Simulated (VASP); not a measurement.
# H2C7 in VASP: further runs, part 2 of 2

VASP 6.6.1. The steps go on from the part before.

## (3) Single point, PBE

INCAR

```
ALGO     = Normal         # electronic algorithm
DIPOL    = 0.5 0.5 0.347
EDIFF    = 1E-7           # SCF threshold, eV
ENCUT    = 520            # plane-wave cutoff, eV
GGA      = PE             # functional
IDIPOL   = 3            
ISIF     = 2              # what is computed and relaxed
ISMEAR   = 0              # smearing method
LASPH    = True           # aspherical terms in the spheres
LCHARG   = False          # write CHGCAR
LDIPOL   = True         
LREAL    = Auto         
LWAVE    = False          # write WAVECAR
NBANDS   = 84             # bands
NELM     = 100            # most SCF steps
PREC     = Accurate       # precision mode
SIGMA    = 0.05           # smearing width, eV
```

KPOINTS

```
k-points
0
Gamma
  5 5 1
```

POSCAR

```
H2C7
1.0
    5.0508284795      0.0000000000      0.0000000000
    0.0000000000      5.0508284795      0.0000000000
    0.0000000000      0.0000000000     18.8596184069
C H
28 8
Direct
    0.5000000000      0.5000000000      0.2466861049
    0.5000000000      0.0000000000      0.2466861049
    0.0000000000      0.5000000000      0.2466861049
    0.0000000000      0.0000000000      0.2466861049
    0.7500000000      0.5000000000      0.2940289910
    0.7500000000      0.0000000000      0.2940289910
    0.2500000000      0.5000000000      0.2940289910
    0.2500000000      0.0000000000      0.2940289910
    0.7500000000      0.7500000000      0.3413718772
    0.7500000000      0.2500000000      0.3413718772
    0.2500000000      0.7500000000      0.3413718772
    0.2500000000      0.2500000000      0.3413718772
   -0.0009830363      0.7500000000      0.3920059454
   -0.0004135174      0.2500000000      0.3922182186
    0.5001431473      0.7500000000      0.3843877590
    0.5005416038      0.2500000000      0.3847116688
   -0.0010642292     -0.0011072397      0.4420499174
   -0.0010642292      0.5011072397      0.4420499174
    0.5009525531     -0.0022259368      0.4284661478
    0.5009525531      0.5022259368      0.4284661478
    0.2667524933     -0.0023945969      0.4837860353
    0.2667524933      0.5023945969      0.4837860353
    0.7310319588     -0.0005952165      0.4848012686
    0.7310319588      0.5005952165      0.4848012686
    0.3642913627      0.2500000000      0.5141925563
    0.3621725278      0.7500000000      0.5219339643
    0.6358293013      0.2500000000      0.5203747739
    0.6355854200      0.7500000000      0.5210580072
    0.5000000000      0.6422973790      0.2067119476
    0.5000000000      0.3577026210      0.2067119476
    0.5000000000      0.1422973790      0.2067119476
    0.5000000000     -0.1422973790      0.2067119476
    0.0000000000      0.3577812996      0.2066501452
    0.0000000000      0.6422187004      0.2066501452
    0.0000000000     -0.1422187004      0.2066501452
    0.0000000000      0.1422187004      0.2066501452
```

Potentials or basis: VASP PAW PBE potentials, release 64 (C, H).

On the command line:

```console
$ cat potpaw_PBE.64/C/POTCAR potpaw_PBE.64/H/POTCAR > POTCAR
$ mpirun -np 1 vasp_std > vasp.out
```

OUTCAR:

```text
EDIFF = 1E-7
   ENCUT = 520
   GGA = PE
   ISIF = 2
   ISMEAR = 0
   LASPH = True
   LREAL = Auto
   NELM = 100
   PREC = Accurate

 ion  position               nearest neighbor table
   1  0.500  0.500  0.247-  29 1.04  30 1.04   5 1.55   7 1.55
   2  0.500  0.000  0.247-  31 1.04  32 1.04   6 1.55   8 1.55
   3  0.000  0.500  0.247-  33 1.04  34 1.04   5 1.55   7 1.55
   4  0.000  0.000  0.247-  35 1.04  36 1.04   6 1.55   8 1.55
   5  0.750  0.500  0.294-   1 1.55   3 1.55   9 1.55  10 1.55
   6  0.750  0.000  0.294-   2 1.55   4 1.55   9 1.55  10 1.55
[... 16 lines left out ...]
  23  0.731  0.999  0.485-  27 1.51  28 1.51  19 1.57  17 1.58
  24  0.731  0.501  0.485-  27 1.51  28 1.51  20 1.57  18 1.58
  25  0.364  0.250  0.514-  27 1.38  22 1.48  21 1.48
  26  0.362  0.750  0.522-  28 1.38  22 1.52  21 1.52
  27  0.636  0.250  0.520-  25 1.38  24 1.51  23 1.51
  28  0.636  0.750  0.521-  26 1.38  24 1.51  23 1.51
  29  0.500  0.642  0.207-   1 1.04
  30  0.500  0.358  0.207-   1 1.04
  31  0.500  0.142  0.207-   2 1.04
  32  0.500  0.858  0.207-   2 1.04
  33  0.000  0.358  0.207-   3 1.04
  34  0.000  0.642  0.207-   3 1.04
  35  0.000  0.858  0.207-   4 1.04
  36  0.000  0.142  0.207-   4 1.04

  LATTYP: Found a simple tetragonal cell.
 ALAT       =     5.0508284795
 C/A-ratio  =     3.7339653254

  Lattice vectors:

 A1 = (   5.0508284795,   0.0000000000,   0.0000000000)
 A2 = (   0.0000000000,   5.0508284795,   0.0000000000)
 A3 = (   0.0000000000,   0.0000000000,  18.8596184069)

Analysis of symmetry for initial positions (statically):
=====================================================================
 Subroutine PRICEL returns:
 Original cell was already a primitive cell.

 Routine SETGRP: Setting up the symmetry group for a
 simple tetragonal supercell.

 Subroutine GETGRP returns: Found  2 space group operations
 (whereof  1 operations were pure point group operations)
 out of a pool of 16 trial point group operations.

The static configuration has the point symmetry C_1 .
 The point group associated with its full space group is C_1h.

Analysis of symmetry for dynamics (positions and initial velocities):
=====================================================================
 Subroutine PRICEL returns:
 Original cell was already a primitive cell.

 Routine SETGRP: Setting up the symmetry group for a
 simple tetragonal supercell.

 Subroutine GETGRP returns: Found  2 space group operations
 (whereof  1 operations were pure point group operations)
 out of a pool of 16 trial point group operations.

The dynamic configuration has the point symmetry C_1 .
 The point group associated with its full space group is C_1h.

 Subroutine INISYM returns: Found  2 space group operations
 (whereof  1 operations are pure point group operations),
 and found     1 'primitive' translations

----------------------------------------------------------------------------------------

                                     Primitive cell

  volume of cell :     481.1252

  direct lattice vectors                    reciprocal lattice vectors
[... 121 lines left out ...]
   k-points           NKPTS =      9   k-points in BZ     NKDIM =      9   number of bands    NBANDS=     84
   number of dos      NEDOS =    301   number of ions     NIONS =     36
   total plane-waves  NPLWV = 224000
   dimension x,y,z NGX =    40 NGY =   40 NGZ =  140
   dimension x,y,z NGXF=    80 NGYF=   80 NGZF=  280
   ions per type =              28   8
   NGX,Y,Z   is equivalent  to a cutoff of  13.17, 13.17, 12.34 a.u.
   NGXF,Y,Z  is equivalent  to a cutoff of  26.33, 26.33, 24.68 a.u.
 SYSTEM =  unknown system
   PREC   = accura    normal or accurate (medium, high low for compatibility)
   ISTART =      0    job   : 0-new  1-cont  2-samecut
   ICHARG =      2    charge: 1-file 2-atom 10-const
   ISPIN  =      1    spin polarized calculation?
   LNONCOLLINEAR =      F non collinear calculations
   LSORBIT =      F    spin-orbit coupling
   LASPH  =      T    aspherical Exc in radial PAW
   ENCUT  =  520.0 eV  38.22 Ry    6.18 a.u.   9.39  9.39 35.07*2*pi/ulx,y,z
   NELM   =    100;   NELMIN=  2; NELMDL= -5     # of ELM steps
   EDIFF  = 0.1E-06   stopping-criterion for ELM
   LREAL  =      T    real-space projection
   EDIFFG = 0.1E-05   stopping-criterion for IOM
   NSW    =      0    number of steps for IOM
   IBRION =     -1    ionic relax: 0-MD 1-quasi-New 2-CG
   NFREE  =      0    steps in history (QN), initial steepest desc. (CG)
   ISIF   =      2    stress and relaxation
   ISYM   =      2    0-nonsym 1-usesym 2-fastsym
   POTIM  = 0.5000    time-step for ionic-motion
   TEBEG  =    0.0;   TEEND  =   0.0 temperature during run
   PSTRESS=    0.0 pullay stress
   NELECT =     120.0000    total number of electrons
   NUPDOWN=      -1.0000    fix difference up-down
   EMIN   =  10.00;   EMAX   =-10.00  energy-range for DOS
   EFERMI =   0.00;   METHOD = LEGACY
   ISMEAR =     0;   SIGMA  =   0.05  broadening in eV -4-tet -1-fermi 0-gaus
   EFERMI_NEDOS =   21; number of points for ismear=-14 and -15
   IALGO  =     38    algorithm
   IMIX   =      4    mixing-type and parameters
     AMIX     =   0.40;   BMIX     =  1.00
     AMIX_MAG =   1.60;   BMIX_MAG =  1.00
  volume/ion in A,a.u.               =      13.36        90.19
  Fermi-wavevector in a.u.,A,eV,Ry     =   1.030503  1.947368 14.448518  1.061936
  Thomas-Fermi vector in A             =   2.164604
   LORBIT       =      0    0 simple, 1 ext, 2 COOP (PROOUT), +10 PAW based schemes
   GGA     = PE    functional components
   LHFCALC =     F    Hartree Fock is set to
   AEXX    =    0.0000 exact exchange contribution
   IVDW    =     0    specifies the selected vdW correction
   LEPSILON=     F    determine dielectric tensor
   LRPA    =     F    only Hartree local field effects (RPA)
 non-spin polarized calculation
 Gauss-broadening in eV      SIGMA  =   0.05
  energy-cutoff  :      520.00
  volume of cell :      481.13
 maximum number of plane-waves:     12993
 NGX is ok and might be reduce to    40

 dipolmoment           0.000000      0.000000     -0.000229 electrons x Angstroem

 number of electron     120.0000006 magnetization

 dipolmoment           0.000000      0.000000      0.516940 electrons x Angstroem

 Free energy of the ion-electron system (eV)
  ---------------------------------------------------
  ext. energy  EPLUGINS =         0.00000000
  ---------------------------------------------------
  free energy    TOTEN  =      -267.70402170 eV

  energy without entropy =     -267.70402170  energy(sigma->0) =     -267.70402170

 E-fermi :   1.3486     XC(G=0):  -5.6915

 val. band max:        1.0494925771   @ k =   0.4000   0.2000   0.0000
 cond. band min:       2.3369036320   @ k =   0.4000   0.0000   0.0000
 fundamental gap:      1.2874110549
 Fermi energy:         1.3486156447

 k-point     1 :       0.0000    0.0000    0.0000
  band No.  band energies     occupation
      1     -20.3329      2.00000
      2     -18.8404      2.00000
      3     -16.5346      2.00000
      4     -15.9618      2.00000
      5     -15.9206      2.00000
      6     -15.6777      2.00000
[... 664 lines left out ...]
     71       6.6334      0.00000
     72       6.7915      0.00000
 [bands above 72 left out]

------------------------ aborting loop because EDIFF is reached ----------------------------------------

 vacuum level on the upper side and lower side of the slab       (xc-potential included)         1.640        -1.906

  FORCE on cell =-STRESS in cart. coord.  units (eV):
  Direction    XX          YY          ZZ          XY          YZ          ZX
  --------------------------------------------------------------------------------------
  -------------------------------------------------------------------------------------
  Total       -3.7688566     71.5073624      0.1955253      0.0000000      0.0000000      0.0193023
  in kB      -12.5505295    238.1240165      0.6511116      0.0000000      0.0000000      0.0642780
  external PRESSURE =      75.4081995 kB  Pullay stress =       0.0000000 kB

 VOLUME and BASIS-vectors are now :
 -----------------------------------------------------------------------------
  energy-cutoff  :      520.00
  volume of cell :      481.13
      direct lattice vectors                 reciprocal lattice vectors
     5.050828479  0.000000000  0.000000000     0.197987321  0.000000000  0.000000000
     0.000000000  5.050828479  0.000000000     0.000000000  0.197987321  0.000000000
     0.000000000  0.000000000 18.859618407     0.000000000  0.000000000  0.053023342

 POSITION                                       TOTAL-FORCE (eV/Angst)
 -----------------------------------------------------------------------------------
      2.52541      2.52541      4.65241         0.004586     -0.004343      1.837896
      2.52541      0.00000      4.65241         0.004586      0.004343      1.837896
      0.00000      2.52541      4.65241        -0.002622     -0.005087      1.659806
      0.00000      0.00000      4.65241        -0.002622      0.005087      1.659806
      3.78812      2.52541      5.54527         0.650713      0.000436     -1.736789
      3.78812      0.00000      5.54527         0.650713     -0.000436     -1.736789
[... 28 lines left out ...]
      0.00000      4.33251      3.89734         0.002091     -0.026274     -0.013484
      0.00000      0.71832      3.89734         0.001023      0.025511     -0.014547
 -----------------------------------------------------------------------------------
    total drift:                               -0.030644      0.000000      0.040934

  FREE ENERGIE OF THE ION-ELECTRON SYSTEM (eV)
  ---------------------------------------------------
  free  energy   TOTEN  =      -267.7040216969 eV

  energy  without entropy=     -267.7040216969  energy(sigma->0) =     -267.70402170

 vacuum level on the upper side and lower side of the slab         6.547         2.901
```

Run time: 11 min. Hardware: 1 thread of Intel Xeon Platinum 8488C (Sapphire Rapids), shared host; peak memory 0.63 GiB.

What came out:

| Quantity | Value |
| --- | --- |
| Free energy | -267.7040 eV |
| Largest force | 2.197 eV/Å |
| Band gap on the k mesh | 1.29 eV |

Forces in eV/Å, atoms in the order of the input:
```
C    0.005 -0.004  1.838
C    0.005  0.004  1.838
C   -0.003 -0.005  1.660
C   -0.003  0.005  1.660
C    0.651  0.000 -1.737
C    0.651  0.000 -1.737
C   -0.649  0.002 -1.713
C   -0.649 -0.002 -1.713
C    0.768  0.000 -0.641
C    0.748  0.000 -0.481
C   -0.813  0.000 -0.547
C   -0.705  0.000 -0.388
C   -0.006  0.000 -0.001
C   -0.012  0.000 -0.005
C    0.008  0.000  0.005
C   -0.001  0.000  0.008
C    0.007  0.003  0.018
C    0.007 -0.003  0.018
C   -0.007  0.000 -0.003
C   -0.007  0.000 -0.003
C   -0.039  0.002 -0.002
C   -0.039 -0.002 -0.002
C    0.038 -0.004  0.004
C    0.038  0.004  0.004
C   -0.058  0.000  2.197
C   -0.055  0.000 -0.233
C    0.053  0.000  0.028
C    0.056  0.000  0.035
H    0.000  0.024 -0.012
H    0.000 -0.024 -0.013
H    0.000  0.024 -0.013
H    0.000 -0.024 -0.012
H    0.001 -0.026 -0.015
H    0.002  0.026 -0.013
H    0.002 -0.026 -0.013
H    0.001  0.026 -0.015
```
